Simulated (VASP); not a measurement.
Crystal: Mn2ZnAs2.

```
CELL_PARAMETERS angstrom
4.15525 0.00000 0.00000
-2.07762 3.59855 0.00000
0.00000 0.00000 6.66219
ATOMIC_POSITIONS crystal
Mn 0.33330 0.66670 0.36944
Mn 0.66670 0.33330 0.63056
As 0.33330 0.66670 0.76793
As 0.66670 0.33330 0.23207
Zn 0.00000 0.00000 0.00000
```

Base run:

* Program: VASP 6.6.1
* Functional: LDA
* Potentials or basis: VASP PAW LDA potentials, release 64 (Mn_pv, As, Zn)
* Cutoff: 520 eV
* k mesh: 5 × 5 × 3
* Occupations: gaussian, width 0.059 eV
* Spin: no spin polarisation

Its results: band gap on the k mesh zero (bands 24 and 25 overlap by 0.18 eV); pressure -23.0 GPa; largest force 2.230 eV/Å.

Task: The run is repeated on the same cell with these changes: functional from LDA to PBE; potentials or basis from VASP PAW LDA potentials, release 64 (Mn_pv, As, Zn) to VASP PAW PBE potentials, release 64 (Mn_pv, As, Zn). What comes out?

Result: Band gap on the k mesh zero (bands 24 and 25 overlap by 0.17 eV); pressure -17.3 GPa; largest force 2.040 eV/Å.

Caveats: the cell stands under tension; the run has no spin polarisation; forces of over 1 eV/Å act on the atoms, so gaps and moduli don't describe the material at rest.

Wall time of the runs with 5 atoms in the input: LDA single point, 2 min; PBE single point, 2.2 min. They ran on one MPI rank of Intel Xeon 8259CL. Launch command: `mpirun -np 1 vasp_std > vasp.out`. The times give a sense of scale, and aren't a controlled comparison. The hosts were shared with other jobs.
